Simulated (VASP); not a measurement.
Input of a VASP 6.6.1 run:

INCAR

```
SYSTEM = CdF2
ALGO = Normal
EDIFF = 1E-6
ENCUT = 600
GGA_COMPAT = .FALSE.
ISIF = 2
ISMEAR = 1
LASPH = .TRUE.
LCHARG = .FALSE.
LREAL = .FALSE.
LWAVE = .FALSE.
NBANDS = 20
NELM = 120
PREC = Accurate
SIGMA = 0.02
```

KPOINTS

```
k-points
0
G
  6 6 6
  0 0 0
```

POSCAR

```
CdF2
1.0
    0.0000000000      2.6940000000      2.6940000000
    2.6940000000      0.0000000000      2.6940000000
    2.6940000000      2.6940000000      0.0000000000
Cd F
1 2
Direct
    0.0000000000      0.0000000000      0.0000000000
    0.2500000000      0.2500000000      0.2500000000
    0.7500000000      0.7500000000      0.7500000000
```

Potentials or basis: VASP PAW LDA potentials, release 64 (Cd, F).

The run is started by

```console
$ cat potpaw_LDA.64/Cd/POTCAR potpaw_LDA.64/F/POTCAR > POTCAR
$ mpirun -np 1 vasp_std > vasp.out
```

Question: Predict the pressure.

Answer: -4.9 GPa.

Question: What does it give for the band gap on the k mesh?

Answer: 2.82 eV (least direct gap 3.28 eV).

Caveat: the cell stands under tension. A k mesh can miss the band edges.

Cost: the LDA single point behind this (3 atoms in its input) took 17 s (wall time) on one MPI rank of Intel Xeon Platinum 8488C (Sapphire Rapids). The host was shared, so the time is rough.
